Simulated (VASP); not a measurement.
Input of a VASP 6.6.1 run:

INCAR

```
PREC     = Accurate       # precision mode
ENCUT    = 520            # plane-wave cutoff, eV
EDIFF    = 1E-6           # SCF threshold, eV
ISMEAR   = 1              # smearing method
SIGMA    = 0.1            # smearing width, eV
LREAL    = F              # projectors in reciprocal space
LASPH    = T              # aspherical terms in the spheres
NELM     = 120            # most SCF steps
ALGO     = Normal         # electronic algorithm
ISIF     = 2              # what is computed and relaxed
LWAVE    = F              # write WAVECAR
LCHARG   = F              # write CHGCAR
LDIPOL   = T            
IDIPOL   = 3            
DIPOL    = 0.5 0.5 0.352
GGA      = PE             # functional
IVDW     = 12             # dispersion correction
NBANDS   = 14             # bands
ISYM     = 0            
GGA_COMPAT= F            
NELMDL   = -8
```

File KPOINTS:

```
regular mesh
0
Gamma
  9 9 1
```

The input POSCAR:

```
Al3C
1.0
    2.8567582918      0.0000000000      0.0000000000
    0.0000000000      2.8567582918      0.0000000000
    0.0000000000      0.0000000000     19.6746954317
Al C
3 1
Direct
    0.5000000000      0.5000000000      0.2033068321
    0.0000000000      0.0000000000      0.3092728609
    0.5000000000      0.5000000000      0.4154928578
    0.6666666667      1.0000000000      0.4779995561
```

Potentials or basis: VASP PAW PBE potentials, release 64 (Al, C).

The run is started by

```sh
$ cat potpaw_PBE.64/Al/POTCAR potpaw_PBE.64/C/POTCAR > POTCAR
$ mpirun -np 1 vasp_std > vasp.out
```

Question: Predict the largest force.

Answer: 0.783 eV/Å.

Question: Predict the band gap on the k mesh.

Answer: Zero (an odd number of electrons rules out a gap without spin polarisation).

Forces in eV/Å, atoms in the order of the input:
```
Al  -0.001  0.000 -0.030
Al   0.020  0.000  0.079
Al  -0.783  0.000  0.016
C    0.763  0.000 -0.064
```

Caveat: three body term missing.

Timing: the PBE+D3(BJ) single point behind this (4 atoms in its input) took 2 min on one MPI rank of Intel Xeon (Emerald Rapids). The host was shared, so the time is rough.
